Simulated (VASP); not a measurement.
Write the native input for VASP 6.6.1 that does the following.

* Task: single point
* Functional: PBE
* Potentials or basis: VASP PAW PBE potentials, release 64 (Cr_pv)
* Cutoff: 500 eV
* k mesh: 7 × 7 × 7
* Occupations: fermi-dirac, width 0.1 eV
* Spin: no spin polarisation
* Dipole correction: no
* Further INCAR settings: ALGO = Normal; EDIFF = 1e-06; NBANDS = 12

The structure of Cr lies in POSCAR:

```
Cr
1.0
   -1.4243177237      1.4243177237      1.4243177237
    1.4243177237     -1.4243177237      1.4243177237
    1.4243177237      1.4243177237     -1.4243177237
Cr
1
Direct
    0.0000000000      0.0000000000      0.0000000000
```

The input as run:

INCAR

```
SYSTEM = Cr
ALGO     = Normal         ! electronic algorithm
EDIFF    = 1E-6           ! SCF threshold, eV
ENCUT    = 500            ! plane-wave cutoff, eV
GGA      = PE             ! functional
GGA_COMPAT= .FALSE.      
ISIF     = 2              ! what is computed and relaxed
ISMEAR   = -1             ! smearing method
LASPH    = .TRUE.         ! aspherical terms in the spheres
LCHARG   = .FALSE.        ! write CHGCAR
LREAL    = .FALSE.        ! projectors in reciprocal space
LWAVE    = .FALSE.        ! write WAVECAR
NBANDS   = 12             ! bands
NELM     = 120            ! most SCF steps
PREC     = Accurate       ! precision mode
SIGMA    = 0.1            ! smearing width, eV
```

KPOINTS

```
k-points
0
G
  7 7 7
  0 0 0
```

Potentials or basis: VASP PAW PBE potentials, release 64 (Cr_pv).

The run is started by

```sh
$ cat potpaw_PBE.64/Cr_pv/POTCAR > POTCAR
$ mpirun -np 1 vasp_std > vasp.out
```

Results of the run:

| Property | Result |
| --- | --- |
| Pressure | -0.7 GPa |
| Band gap on the k mesh | zero (band 6 reaches 12.91 eV, above the bottom of band 7 at 10.09 eV) |

Caveat: the k points lie up to 0.45 Å⁻¹ apart; the run has no spin polarisation.

Wall time 2.7 s on 1 thread of Intel(R) Xeon(R) 6975P-C (Granite Rapids) (shared host), peak memory 0.11 GiB.
